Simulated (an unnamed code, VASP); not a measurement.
One calculation of Si2W, two programs

File INCAR:

```
ALGO     = Normal         # electronic algorithm
EDIFF    = 1E-6           # SCF threshold, eV
ENCUT    = 520            # plane-wave cutoff, eV
ISIF     = 2              # what is computed and relaxed
ISMEAR   = 0              # smearing method
LASPH    = T              # aspherical terms in the spheres
LCHARG   = F              # write CHGCAR
LREAL    = F              # projectors in reciprocal space
LWAVE    = F              # write WAVECAR
NBANDS   = 43             # bands
NELM     = 100            # most SCF steps
PREC     = Accurate       # precision mode
SIGMA    = 0.03           # smearing width, eV
```

KPOINTS

```
k-points
0
Gamma
  9 9 6
```

POSCAR

```
Si2W
1.0
    4.6797998650      0.0000000000      0.0000000000
   -2.3398999325      4.0528255677      0.0000000000
    0.0000000000      0.0000000000      6.2119663407
Si W
6 3
Direct
    0.8466874044      0.6933748088      0.5000000000
    0.1533125956      0.8466874044      0.8333333333
    0.6933748088      0.8466874044      0.1666666667
    0.1533125956      0.3066251912      0.5000000000
    0.8466874044      0.1533125956      0.8333333333
    0.3066251912      0.1533125956      0.1666666667
    0.0000000000      0.5000000000      0.1666666667
    0.5000000000      0.5000000000      0.8333333333
    0.5000000000      0.0000000000      0.5000000000
```

Input for the unnamed code:

```yaml
crystal:
  lattice:
    - [4.679799865, 0.0, 0.0]
    - [-2.3398999325, 4.0528255677, 0.0]
    - [0.0, 0.0, 6.2119663407]
  atoms:
    - { symbol: Si, position: [0.8466874044, 0.6933748088, 0.5] }
    - { symbol: Si, position: [0.1533125956, 0.8466874044, 0.8333333333] }
    - { symbol: Si, position: [0.6933748088, 0.8466874044, 0.1666666667] }
    - { symbol: Si, position: [0.1533125956, 0.3066251912, 0.5] }
    - { symbol: Si, position: [0.8466874044, 0.1533125956, 0.8333333333] }
    - { symbol: Si, position: [0.3066251912, 0.1533125956, 0.1666666667] }
    - { symbol: W, position: [0.0, 0.5, 0.1666666667] }
    - { symbol: W, position: [0.5, 0.5, 0.8333333333] }
    - { symbol: W, position: [0.5, 0.0, 0.5] }
basis:
  ecutwfc: 420
kpoints:
  mp_grid: { grid: [9, 9, 6] }
hamiltonian:
  xc: lda
  pseudopotentials: { kind: paw, paw: { folder: soft_1 } }
scf:
  occupations: { method: gaussian, width: 0.03 }
output:
  forces: true
  stress: true
  eigenvalues: true
```

Alike in both runs: task single point; functional LDA; k mesh 9 × 9 × 6; occupations gaussian, width 0.03 eV; no spin polarisation.

|  | VASP | unnamed code |
| --- | --- | --- |
| version | VASP 6.6.1 | unnamed code |
| potentials or method | VASP PAW LDA potentials, release 64 (Si, W_sv), cutoff 520 eV | scalar-relativistic, plane waves, PAW |
| valence electrons in the cell | 66 | 66 |

The unnamed code gave:

| Quantity | Value |
| --- | --- |
| gap on the k mesh at the Fermi level (eV) | none |
| pressure (GPa) | 3.2 |
| traceless stress, the component that is largest in VASP (GPa) | 14.95 |
| rms of the force components (eV/Å) | 0.617 |

Question: What did VASP give for the same quantities?

Answer: gap on the k mesh at the Fermi level (eV): none; pressure (GPa): 3.9; traceless stress, the component that is largest in VASP (GPa): 15.03; rms of the force components (eV/Å): 0.612.

LDA's correlation is that of Perdew and Zunger in VASP and of Perdew and Wang (1992) in the unnamed code. Atom by atom the forces differ by 0.005 eV/Å (rms over components). A gap of «none» marks a metal or a gap that the smearing closes.

Neither program's run includes spin-orbit coupling.

How long it took:

|  | unnamed code | VASP |
| --- | --- | --- |
| wall time | 11 s | not given |
| run on | 4 threads | 1 core |
| processor | Arm Neoverse N1 | Intel Xeon 6975P-C |
| launch command | `dft run input.yaml --threads 4 --pin off --max-ram 8192MiB --backend cpu --events-out ev --progress --plain --runs-dir out` | `mpirun -np 1 vasp_std > vasp.out` |

Each time is that of a single run on a shared host, so it is rough. A time includes anything else that the run computed. The unnamed code was a development build. These times show the scale of the cost.
